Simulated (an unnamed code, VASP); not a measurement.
One calculation of Mo, two programs

POSCAR

```
Mo
1.0
   -1.5633990680      1.5752131668      1.5633990680
    1.5870272656     -1.5752131668      1.5870272656
    1.5633990680      1.5752131668     -1.5633990680
Mo
1
Direct
    0.0000000000      0.0000000000      0.0000000000
```

The input INCAR.step1:

```
SYSTEM = Mo
  PREC = Accurate
  ENCUT = 520
  ISMEAR = 0
  SIGMA = 0.15
  LREAL = .FALSE.
  LASPH = .TRUE.
  NELM = 60
  NBANDS = 13
  GGA = PE
  ALGO = Normal
  EDIFF = 1E-4
  LWAVE = .TRUE.
  LCHARG = .FALSE.
```

INCAR.step2

```
SYSTEM = Mo
  PREC = Accurate
  ENCUT = 520
  EDIFF = 1E-7
  ISMEAR = 0
  SIGMA = 0.15
  LREAL = .FALSE.
  LASPH = .TRUE.
  NELM = 60
  ALGO = Normal
  ISIF = 2
  LWAVE = .FALSE.
  LCHARG = .TRUE.
  METAGGA = R2SCAN
  LMIXTAU = .TRUE.
  LELF = .TRUE.
  LVHAR = .TRUE.
  NBANDS = 13
  ISTART = 1
```

The input KPOINTS:

```
Automatic mesh
0
G
  26 26 26
  0 0 0
```

Input for the unnamed code:

```yaml
crystal:
  lattice:
    - [-1.563399068, 1.5752131668, 1.563399068]
    - [1.5870272656, -1.5752131668, 1.5870272656]
    - [1.563399068, 1.5752131668, -1.563399068]
  atoms:
    - { symbol: Mo, position: [0.0, 0.0, 0.0] }
basis:
  ecutwfc: 500
kpoints:
  mp_grid: { grid: [26, 26, 26] }
hamiltonian:
  xc: r2scan
scf:
  occupations: { method: gaussian, width: 0.15 }
output:
  forces: true
  stress: true
  eigenvalues: true
  write_density: true
  write_potential: true
  elf: true
  volumetric_format: npy
```

Change from the starting cell: strain +0.0150 x Voigt [0, 0, 0, 0, 1, 0], atoms carried along.

Alike in both runs: task single point; functional r2SCAN; k mesh 26 × 26 × 26; occupations gaussian, width 0.15 eV; no spin polarisation.

|  | VASP | unnamed code |
| --- | --- | --- |
| version | VASP 6.6.1 | unnamed code |
| potentials or method | VASP PAW PBE potentials, release 64 (Mo_sv) | scalar-relativistic, plane waves, PAW |
| plane-wave cutoff (eV) | 520 | 500 |
| valence electrons in the cell | 14 | 14 |

VASP gave:

| Quantity | Value |
| --- | --- |
| gap on the k mesh at the Fermi level (eV) | none |
| pressure (GPa) | 1.3 |
| traceless stress, the component that is largest in VASP (GPa) | -1.67 |

Q: Estimate the unnamed code's values.

A: gap on the k mesh at the Fermi level (eV): none; pressure (GPa): 0.1; traceless stress, the component that is largest in VASP (GPa): -1.64.

VASP's potentials were made for PBE, not for r2SCAN. A gap of «none» marks a metal or a gap that the smearing closes.

Cost of the runs:

- unnamed code: 134 s of wall time on 1 thread of an Intel Xeon at 2.5 GHz (Skylake/Cascade Lake), started by `dft run input.yaml --threads 1 --pin off --max-ram 2560MiB --backend cpu --events-out ev --progress --plain --runs-dir out`.

Each run was timed once on a shared host, so it is rough. A time includes anything else that the run computed. The unnamed code was a development build.
